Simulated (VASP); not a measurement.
Zr2O: single point with r2SCAN

The system is Zr2O.

```
Zr O
1.0
     5.43942    0.00000    0.00000
     0.00000    5.43942    0.00000
     0.00000    0.00000    3.84567
Zr O
4 2
Direct
  0.25000 0.25000 0.75000
  0.75000 0.25000 0.25000
  0.25000 0.75000 0.25000
  0.75000 0.75000 0.75000
  0.00000 0.00000 0.00000
  0.50000 0.50000 0.50000
```

This cell differs from its parent crystal: ratio of the length along z to the lengths across it x 0.707, volume and fractional coordinates fixed.

- Program: VASP 6.6.1
- Task: single point
- Functional: r2SCAN
- Potentials or basis: VASP PAW PBE potentials, release 64 (Zr_sv, O)
- Cutoff: 520 eV
- k mesh: 12 × 12 × 12
- Occupations: gaussian, width 0.15 eV
- Spin: no spin polarisation

| Property | Result |
| --- | --- |
| Pressure | -4.8 GPa |
| Band gap on the k mesh | zero (bands 30 and 31 overlap by 1.16 eV) |

Stress tensor (GPa, compression positive):
```
-8.50  0.00  0.00
 0.00 -8.50  0.00
 0.00  0.00  2.75
```

Levels at points of the mesh, in eV from the Fermi level:
```tsv
k point	band 27	band 28	band 29	band 30	band 31	band 32	band 33	band 34
(0.00, 0.00, 0.00)	-1.92	-1.71	-0.87	-0.74	0.56	0.58	1.56	1.56
(0.50, 0.00, 0.00)	-0.66	-0.66	-0.52	-0.52	0.47	0.47	0.68	0.68
(0.50, 0.50, 0.00)	-1.24	-1.24	-0.13	-0.13	0.88	0.88	0.90	0.90
(0.00, 0.00, 0.50)	-0.91	-0.91	0.15	0.15	0.83	0.83	2.01	2.01
(0.50, 0.00, 0.50)	-1.46	-1.46	0.28	0.28	0.78	0.78	0.80	0.80
(0.50, 0.50, 0.50)	-0.86	-0.84	-0.79	0.79	0.79	1.36	1.36	2.37
```

It took 20 min on 4 MPI ranks on AMD EPYC 9755 128-Core Processor, with other jobs on the host, peak memory 0.68 GiB a rank.

Caveat: the stress differs along the axes, from -9 to 3 GPa; the PAW data sets were made with another functional, which shifts forces and pressure a little.
